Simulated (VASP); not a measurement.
Wanted: the native input for a VASP 6.6.1 run.

- Task: single point
- Functional: PBE
- Potentials or basis: VASP PAW PBE potentials, release 64 (V_sv, O)
- Cutoff: 520 eV
- k mesh: 4 × 4 × 6
- Occupations: gaussian, width 0.1 eV
- Spin: no spin polarisation
- Dipole correction: no
- Further INCAR settings: ALGO = Normal; EDIFF = 1e-06; NBANDS = 41

The structure of V2O lies in POSCAR:

```
V2O
1.0
    4.7628078286      0.0000000000      0.0000000000
    0.0000000000      5.1085638132      0.0000000000
    0.0000000000      0.0000000000      2.6088892044
V O
4 2
Direct
    0.2226753845      0.3264472393      0.0000000000
    0.7773246155      0.6735527607      0.0000000000
    0.7226753845      0.1735527607      0.5000000000
    0.2773246155      0.8264472393      0.5000000000
    0.0000000000      0.0000000000      0.0000000000
    0.5000000000      0.5000000000      0.5000000000
```

The input as run:

INCAR

```
SYSTEM = V2O
  ALGO = Normal
  EDIFF = 1E-6
  ENCUT = 520
  GGA = PE
  ISIF = 2
  ISMEAR = 0
  LASPH = .True.
  LCHARG = .False.
  LREAL = .False.
  LWAVE = .False.
  NBANDS = 41
  NELM = 80
  PREC = Accurate
  SIGMA = 0.1
```

KPOINTS

```
k-points
0
Gamma
  4 4 6
  0 0 0
```

Potentials or basis: VASP PAW PBE potentials, release 64 (V_sv, O).

Command:

```sh
$ cat potpaw_PBE.64/V_sv/POTCAR potpaw_PBE.64/O/POTCAR > POTCAR
$ mpirun -np 1 vasp_std > vasp.out
```

Results of the run:

```json
{"Pressure": "0.8 GPa", "Largest force": "0.018 eV/Å", "Band gap on the k mesh": "zero (bands 32 and 33 overlap by 0.73 eV)"}
```

Caveat: the k points lie up to 0.40 Å⁻¹ apart, too coarse for converged energies and pressures of a metal; the run has no spin polarisation.

Wall time 31 s on 1 thread of Intel(R) Xeon(R) 6975P-C (Granite Rapids) (shared host), peak memory 0.21 GiB.
